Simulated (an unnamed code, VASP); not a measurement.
## MgZn3O4 in VASP and in the unnamed code

INCAR

```
PREC = Accurate
ENCUT = 600
EDIFF = 1E-6
ISMEAR = 0
SIGMA = 0.1
LREAL = False
LASPH = True
NELM = 120
ALGO = Normal
ISIF = 2
LWAVE = False
LCHARG = False
GGA = PS
NBANDS = 41
GGA_COMPAT = False
```

Contents of KPOINTS:

```
Automatic mesh
0
Gamma
  6 6 6
```

The input POSCAR:

```
MgZn3O4
1.0
   -3.2575000000      0.0000000000      0.0000000000
    0.0000000000      5.6421555057      0.0000000000
    1.6287500000     -2.8210777528     -5.1787500000
Mg Zn O
1 3 4
Direct
    0.0000000000      0.3333333300      0.0000000000
    0.5000000000      0.8333333300      0.0000000000
    0.7500000000      0.4166666700      0.5000000000
    0.2500000000      0.9166666700      0.5000000000
    0.8090000000      0.1423333300      0.6180000000
    0.3090000000      0.6423333300      0.6180000000
    0.5590000000      0.2256666700      0.1180000000
    0.0590000000      0.7256666700      0.1180000000
```

Input for the unnamed code:

```yaml
crystal:
  lattice:
    - [-3.2575, 0.0, 0.0]
    - [0.0, 5.6421555057, 0.0]
    - [1.62875, -2.8210777528, -5.17875]
  atoms:
    - { symbol: Mg, position: [0.0, 0.33333333, 0.0] }
    - { symbol: Zn, position: [0.5, 0.83333333, 0.0] }
    - { symbol: Zn, position: [0.75, 0.41666667, 0.5] }
    - { symbol: Zn, position: [0.25, 0.91666667, 0.5] }
    - { symbol: O, position: [0.809, 0.14233333, 0.618] }
    - { symbol: O, position: [0.309, 0.64233333, 0.618] }
    - { symbol: O, position: [0.559, 0.22566667, 0.118] }
    - { symbol: O, position: [0.059, 0.72566667, 0.118] }
basis:
  ecutwfc: 420
kpoints:
  mp_grid: { grid: [6, 6, 6] }
hamiltonian:
  xc: pbesol
  pseudopotentials: { kind: paw, paw: { folder: soft_1 } }
scf:
  occupations: { method: gaussian, width: 0.1 }
output:
  forces: true
  stress: true
  eigenvalues: true
```

Alike in both runs: task single point; functional PBEsol; k mesh 6 × 6 × 6; occupations gaussian, width 0.1 eV; no spin polarisation.

|  | VASP | unnamed code |
| --- | --- | --- |
| version | VASP 6.6.1 | unnamed code |
| potentials or method | VASP PAW PBE potentials, release 64 (Mg, Zn, O) | scalar-relativistic, plane waves, PAW |
| plane-wave cutoff (eV) | 600 | 420 |
| valence electrons in the cell | 62 | 70 |

The unnamed code gave:

| Property | Result |
| --- | --- |
| gap on the k mesh at the Fermi level (eV) | 1.23 |
| least direct gap on the mesh (eV) | 1.23 |
| pressure (GPa) | -1.0 |
| traceless stress, the component that is largest in VASP (GPa) | 0.83 |
| rms of the force components (eV/Å) | 0.085 |

Task: Which values does VASP return?

Result: gap on the k mesh at the Fermi level (eV): 1.22; least direct gap on the mesh (eV): 1.22; pressure (GPa): -0.7; traceless stress, the component that is largest in VASP (GPa): 0.85; rms of the force components (eV/Å): 0.096.

VASP's potentials were made for PBE, not for PBEsol, and the unnamed code warns of the same on its side. Atom by atom the forces differ by 0.023 eV/Å (rms over components). VASP's potentials hold 62 valence electrons a cell and the unnamed code's 70, so a difference there can come from the potentials and not from the codes.

Time and hardware:

|  | VASP | unnamed code |
| --- | --- | --- |
| wall time | not given | 2.7 s |
| run on | 1 core | 4 threads |
| processor | virtual AMD Turin | AMD EPYC 9R45 (Zen 5) |
| launch command | `mpirun -np 1 vasp_std > vasp.out` | `dft run input.yaml --threads 4 --pin off --max-ram 12288MiB --backend cpu --events-out ev --progress --plain --runs-dir out` |

Each run was timed once on a host shared with other jobs, which can slow it. A time includes anything else that the run computed. The unnamed code was a development build. These times show the scale of the cost.
